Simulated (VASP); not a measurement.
# Lu (P6_3/mmc) in VASP: further runs

The runs below take Lu through single point, with r2SCAN+D3(BJ), r2SCAN, r2SCAN+rVV10.

Everything below comes from runs of VASP 6.6.1. Logs are shortened: lines on timing, memory, paths and dates and some standing lists are left out, and cuts for length are marked.

**1. The cell of the first run**

Symmetry: P6_3/mmc, No. 194, hexagonal system. The conventional cell has a = 3.488 Å, b = 3.488 Å, c = 5.440 Å, α = 90.00°, β = 90.00°, γ = 120.00°. Within 4.4 Å of Lu (site symmetry -6m2) lie 12 Lu at 3.38 to 3.49 Å.

**2. Single point, r2SCAN+D3(BJ)**

POSCAR

```
Lu
1.0
    3.4878254156      0.0000000000      0.0000000000
   -1.7439127078      3.0205454139      0.0000000000
    0.0000000000      0.0000000000      5.4396915214
Lu
2
Direct
    0.6666666667      0.3333333333      0.7500000000
    0.3333333333      0.6666666667      0.2500000000
```

INCAR.step1

```
SYSTEM = Lu
PREC     = Accurate       ! precision mode
ENCUT    = 520            ! plane-wave cutoff, eV
ISMEAR   = -1             ! smearing method
SIGMA    = 0.05           ! smearing width, eV
LREAL    = .FALSE.        ! projectors in reciprocal space
LASPH    = .TRUE.         ! aspherical terms in the spheres
NELM     = 60             ! most SCF steps
NBANDS   = 32             ! bands
GGA      = PE             ! functional
ALGO     = Normal         ! electronic algorithm
EDIFF    = 1E-4           ! SCF threshold, eV
LWAVE    = .TRUE.         ! write WAVECAR
LCHARG   = .FALSE.        ! write CHGCAR
```

INCAR.step2

```
SYSTEM = Lu
PREC     = Accurate       ! precision mode
ENCUT    = 520            ! plane-wave cutoff, eV
EDIFF    = 1E-6           ! SCF threshold, eV
ISMEAR   = -1             ! smearing method
SIGMA    = 0.05           ! smearing width, eV
LREAL    = .FALSE.        ! projectors in reciprocal space
LASPH    = .TRUE.         ! aspherical terms in the spheres
NELM     = 60             ! most SCF steps
ALGO     = Normal         ! electronic algorithm
ISIF     = 2              ! what is computed and relaxed
LWAVE    = .FALSE.        ! write WAVECAR
LCHARG   = .TRUE.         ! write CHGCAR
METAGGA  = R2SCAN         ! meta-GGA
LMIXTAU  = .TRUE.       
IVDW     = 12             ! dispersion correction
VDW_S6   = 1.0          
VDW_S8   = 0.78981345   
VDW_A1   = 0.49484001   
VDW_A2   = 5.73083694   
LELF     = .TRUE.         ! ELF
LVHAR    = .TRUE.       
NBANDS   = 32             ! bands
ISTART   = 1
```

KPOINTS

```
regular mesh
0
G
  9 9 5
  0 0 0
```

Potentials or basis: VASP PAW PBE potentials, release 64 (Lu).

On the command line:

```sh
$ cat potpaw_PBE.64/Lu/POTCAR > POTCAR
$ cp INCAR.step1 INCAR
$ mpirun -np 1 vasp_std > vasp.out
$ cp INCAR.step2 INCAR
$ mpirun -np 1 vasp_std > vasp.out
```

OUTCAR:

```text
SYSTEM = Lu
   PREC = Accurate
   ENCUT = 520
   EDIFF = 1E-6
   ISMEAR = -1
   LREAL = .FALSE.
   LASPH = .TRUE.
   NELM = 60
   ISIF = 2
   METAGGA = R2SCAN
   IVDW = 12
   ISTART = 1
 IVDW          = 12

 ion  position               nearest neighbor table
   1  0.667  0.333  0.750-   2 3.38   2 3.38   2 3.38   2 3.38   2 3.38   2 3.38
   2  0.333  0.667  0.250-   1 3.38   1 3.38   1 3.38   1 3.38   1 3.38   1 3.38

  LATTYP: Found a hexagonal cell.
 ALAT       =     3.4878254156
 C/A-ratio  =     1.5596226511

  Lattice vectors:

 A1 = (   3.4878254156,   0.0000000000,   0.0000000000)
 A2 = (  -1.7439127078,   3.0205454139,   0.0000000000)
 A3 = (   0.0000000000,   0.0000000000,   5.4396915214)

Analysis of symmetry for initial positions (statically):
=====================================================================
 Subroutine PRICEL returns:
 Original cell was already a primitive cell.

 Routine SETGRP: Setting up the symmetry group for a
 hexagonal supercell.

 Subroutine GETGRP returns: Found 24 space group operations
 (whereof 12 operations were pure point group operations)
 out of a pool of 24 trial point group operations.

The static configuration has the point symmetry D_3d.
 The point group associated with its full space group is D_6h.

Analysis of symmetry for dynamics (positions and initial velocities):
=====================================================================
 Subroutine PRICEL returns:
 Original cell was already a primitive cell.

 Routine SETGRP: Setting up the symmetry group for a
 hexagonal supercell.

 Subroutine GETGRP returns: Found 24 space group operations
 (whereof 12 operations were pure point group operations)
 out of a pool of 24 trial point group operations.

The dynamic configuration has the point symmetry D_3d.
 The point group associated with its full space group is D_6h.

 Subroutine INISYM returns: Found 24 space group operations
 (whereof 12 operations are pure point group operations),
 and found     1 'primitive' translations

----------------------------------------------------------------------------------------

                                     Primitive cell

  volume of cell :      57.3079

  direct lattice vectors                    reciprocal lattice vectors
     3.487825416  0.000000000  0.000000000     0.286711598  0.165533019  0.000000000
    -1.743912708  3.020545414  0.000000000     0.000000000  0.331066037  0.000000000
     0.000000000  0.000000000  5.439691521     0.000000000  0.000000000  0.183833954

  length of vectors
     3.487825416  3.487825416  5.439691521     0.331066037  0.331066037  0.183833954

  position of ions in fractional coordinates (direct lattice)
     0.666666667  0.333333333  0.750000000
     0.333333333  0.666666667  0.250000000

  ion indices of the primitive-cell ions
   primitive index   ion index
                 1           1
                 2           2

----------------------------------------------------------------------------------------

 KPOINTS: regular mesh

Automatic generation of k-mesh.
 Grid dimensions read from file:
 generate k-points for:    9    9    5

 Generating k-lattice:

  Cartesian coordinates                     Fractional coordinates (reciprocal lattice)
     0.031856844  0.018392558  0.000000000     0.111111111 -0.000000000  0.000000000
     0.000000000  0.036785115  0.000000000     0.000000000  0.111111111  0.000000000
     0.000000000  0.000000000  0.036766791     0.000000000  0.000000000  0.200000000

  Length of vectors
     0.036785115  0.036785115  0.036766791

  Shift w.r.t. Gamma in fractional coordinates (k-lattice)
     0.000000000  0.000000000  0.000000000

 Subroutine IBZKPT returns following result:
 ===========================================

 Found     36 irreducible k-points:

 Following reciprocal coordinates:
            Coordinates               Weight
  0.000000  0.000000  0.000000      1.000000
  0.111111 -0.000000  0.000000      6.000000
  0.222222 -0.000000  0.000000      6.000000
  0.333333  0.000000  0.000000      6.000000
  0.444444 -0.000000  0.000000      6.000000
  0.111111  0.111111  0.000000      6.000000
[... 16 lines left out ...]
  0.333333  0.222222  0.200000     24.000000
  0.333333  0.333333  0.200000      4.000000
 [... further k-points ...]
   k-points           NKPTS =     36   k-points in BZ     NKDIM =     36   number of bands    NBANDS=     32
   number of dos      NEDOS =    301   number of ions     NIONS =      2
   total plane-waves  NPLWV =  31360
   dimension x,y,z NGX =    28 NGY =   28 NGZ =   40
   dimension x,y,z NGXF=    56 NGYF=   56 NGZF=   80
   ions per type =               2
   NGX,Y,Z   is equivalent  to a cutoff of  13.35, 13.35, 12.22 a.u.
   NGXF,Y,Z  is equivalent  to a cutoff of  26.69, 26.69, 24.45 a.u.
 SYSTEM =  Lu
   PREC   = accura    normal or accurate (medium, high low for compatibility)
   ISTART =      1    job   : 0-new  1-cont  2-samecut
   ICHARG =      0    charge: 1-file 2-atom 10-const
   ISPIN  =      1    spin polarized calculation?
   LNONCOLLINEAR =      F non collinear calculations
   LSORBIT =      F    spin-orbit coupling
   LASPH  =      T    aspherical Exc in radial PAW
   ENCUT  =  520.0 eV  38.22 Ry    6.18 a.u.   6.49  6.49 10.11*2*pi/ulx,y,z
   NELM   =     60;   NELMIN=  2; NELMDL=  0     # of ELM steps
   EDIFF  = 0.1E-05   stopping-criterion for ELM
   LREAL  =      F    real-space projection
   EDIFFG = 0.1E-04   stopping-criterion for IOM
   NSW    =      0    number of steps for IOM
   IBRION =     -1    ionic relax: 0-MD 1-quasi-New 2-CG
   NFREE  =      0    steps in history (QN), initial steepest desc. (CG)
   ISIF   =      2    stress and relaxation
   ISYM   =      2    0-nonsym 1-usesym 2-fastsym
   POTIM  = 0.5000    time-step for ionic-motion
   TEBEG  =    0.0;   TEEND  =   0.0 temperature during run
   PSTRESS=    0.0 pullay stress
   NELECT =      50.0000    total number of electrons
   NUPDOWN=      -1.0000    fix difference up-down
   EMIN   =  10.00;   EMAX   =-10.00  energy-range for DOS
   EFERMI =   0.00;   METHOD = LEGACY
   ISMEAR =    -1;   SIGMA  =   0.05  broadening in eV -4-tet -1-fermi 0-gaus
   EFERMI_NEDOS =   21; number of points for ismear=-14 and -15
   IALGO  =     38    algorithm
   IMIX   =      4    mixing-type and parameters
     AMIX     =   0.40;   BMIX     =  1.00
     AMIX_MAG =   1.60;   BMIX_MAG =  1.00
  volume/ion in A,a.u.               =      28.65       193.37
  Fermi-wavevector in a.u.,A,eV,Ry     =   1.564324  2.956144 33.294947  2.447110
  Thomas-Fermi vector in A             =   2.666965
   LORBIT       =      0    0 simple, 1 ext, 2 COOP (PROOUT), +10 PAW based schemes
   METAGGA = R2SCAN    functional components
   LHFCALC =     F    Hartree Fock is set to
   AEXX    =    0.0000 exact exchange contribution
   IVDW    =    12    specifies the selected vdW correction
   LEPSILON=     F    determine dielectric tensor
   LRPA    =     F    only Hartree local field effects (RPA)
 non-spin polarized calculation
  energy-cutoff  :      520.00
  volume of cell :       57.31
 maximum number of plane-waves:      1568
 NGX is ok and might be reduce to    28

 number of electron      50.0000017 magnetization

 Free energy of the ion-electron system (eV)
  ---------------------------------------------------
  ext. energy  EPLUGINS =         0.00000000
  ---------------------------------------------------
  free energy    TOTEN  =       -76.12412733 eV

  energy without entropy =      -76.09603402  energy(sigma->0) =      -76.11008067

 E-fermi :   2.2276     XC(G=0): -11.6873

 val. band max:        2.2128299166   @ k =   0.3333   0.1111   0.4000
 cond. band min:       2.2510358379   @ k =   0.4444   0.1111   0.4000
 fundamental gap:      0.0382059213
 Fermi energy:         2.2275740095

 k-point     1 :       0.0000    0.0000    0.0000
  band No.  band energies     occupation
      1     -55.6196      2.00000
      2     -55.5778      2.00000
      3     -25.9419      2.00000
      4     -25.4662      2.00000
      5     -25.4661      2.00000
      6     -25.3760      2.00000
[... 24 lines left out ...]
     31       6.0489      0.00000
     32       6.0490      0.00000

 k-point     2 :       0.1111   -0.0000    0.0000
  band No.  band energies     occupation
      1     -55.6163      2.00000
      2     -55.5768      2.00000
      3     -25.9205      2.00000
      4     -25.5077      2.00000
      5     -25.4805      2.00000
      6     -25.4198      2.00000
[... 24 lines left out ...]
     31       5.7386      0.00000
     32       5.7745      0.00000

 k-point     3 :       0.2222   -0.0000    0.0000
  band No.  band energies     occupation
      1     -55.6076      2.00000
      2     -55.5745      2.00000
      3     -25.8615      2.00000
      4     -25.6137      2.00000
      5     -25.5266      2.00000
      6     -25.5151      2.00000
[... 24 lines left out ...]
     31       6.3627      0.00000
     32       6.5781      0.00000

 k-point     4 :       0.3333    0.0000    0.0000
  band No.  band energies     occupation
      1     -55.5968      2.00000
      2     -55.5728      2.00000
      3     -25.7803      2.00000
      4     -25.7352      2.00000
      5     -25.6415      2.00000
      6     -25.5525      2.00000
[... 24 lines left out ...]
     31       7.3437      0.00000
     32       7.7380      0.00000

 k-point     5 :       0.4444   -0.0000    0.0000
  band No.  band energies     occupation
      1     -55.5884      2.00000
      2     -55.5731      2.00000
      3     -25.8147      2.00000
      4     -25.7135      2.00000
      5     -25.7076      2.00000
      6     -25.5761      2.00000
[... 584 lines left out ...]
     31       8.4232      0.00000
     32       9.0046      0.00000

 k-point    22 :       0.2222    0.2222    0.2000
  band No.  band energies     occupation
      1     -55.5896      2.00000
      2     -55.5745      2.00000
      3     -25.7966      2.00000
      4     -25.7387      2.00000
      5     -25.6110      2.00000
      6     -25.5973      2.00000
[... 24 lines left out ...]
     31       8.0965      0.00000
     32       8.1008      0.00000

 k-point    23 :       0.3333    0.2222    0.2000
  band No.  band energies     occupation
      1     -55.5828      2.00000
      2     -55.5751      2.00000
      3     -25.8032      2.00000
      4     -25.7514      2.00000
      5     -25.6696      2.00000
      6     -25.5729      2.00000
[... 24 lines left out ...]
     31       8.1520      0.00000
     32       8.5871      0.00000

 k-point    24 :       0.3333    0.3333    0.2000
  band No.  band energies     occupation
      1     -55.5779      2.00000
      2     -55.5779      2.00000
      3     -25.7441      2.00000
      4     -25.7441      2.00000
      5     -25.7434      2.00000
      6     -25.5860      2.00000
[... 24 lines left out ...]
     31       8.1895      0.00000
     32       8.1895      0.00000

 [... further k-points ...]

------------------------ aborting loop because EDIFF is reached ----------------------------------------

 Edisp (eV)   -0.34250

 E8    (eV) :    -0.1482

  FORCE on cell =-STRESS in cart. coord.  units (eV):
  Direction    XX          YY          ZZ          XY          YZ          ZX
  --------------------------------------------------------------------------------------
  -------------------------------------------------------------------------------------
  Total       0.01547     0.01547     0.01248     0.00000     0.00000    -0.00000
  in kB       0.43240     0.43240     0.34880     0.00000     0.00000    -0.00000
  external pressure =        0.40 kB  Pullay stress =        0.00 kB

 VOLUME and BASIS-vectors are now :
 -----------------------------------------------------------------------------
  energy-cutoff  :      520.00
  volume of cell :       57.31
      direct lattice vectors                 reciprocal lattice vectors
     3.487825416  0.000000000  0.000000000     0.286711598  0.165533019  0.000000000
    -1.743912708  3.020545414  0.000000000     0.000000000  0.331066037  0.000000000
     0.000000000  0.000000000  5.439691521     0.000000000  0.000000000  0.183833954

 POSITION                                       TOTAL-FORCE (eV/Angst)
 -----------------------------------------------------------------------------------
      1.74391      1.00685      4.07977         0.000000      0.000000      0.000000
     -0.00000      2.01370      1.35992        -0.000000      0.000000      0.000000
 -----------------------------------------------------------------------------------
    total drift:                                0.000000     -0.000000      0.000000

  FREE ENERGIE OF THE ION-ELECTRON SYSTEM (eV)
  ---------------------------------------------------
  free  energy   TOTEN  =       -76.4666312766 eV

  energy  without entropy=      -76.4385379599  energy(sigma->0) =      -76.45258462
```

Wall time 4.8 min (1 thread of Intel Xeon (Emerald Rapids), shared host); peak memory 0.23 GiB.

Results:

```yaml
Free_energy: -76.4666 eV
Pressure: 0.0 GPa
Band_gap_on_the_k_mesh: zero (bands 25 and 26 overlap by 1.66 eV)
Dispersion_energy_per_atom: -0.171 eV
```

Caveat: three body term missing; the PAW data sets were made with another functional, which shifts forces and pressure a little; spin-orbit coupling is left out, which moves the levels of the heavy elements.

[end of part 1 of 3]

The gap in the log of VASP goes by the Fermi energy; the results here count the filled bands.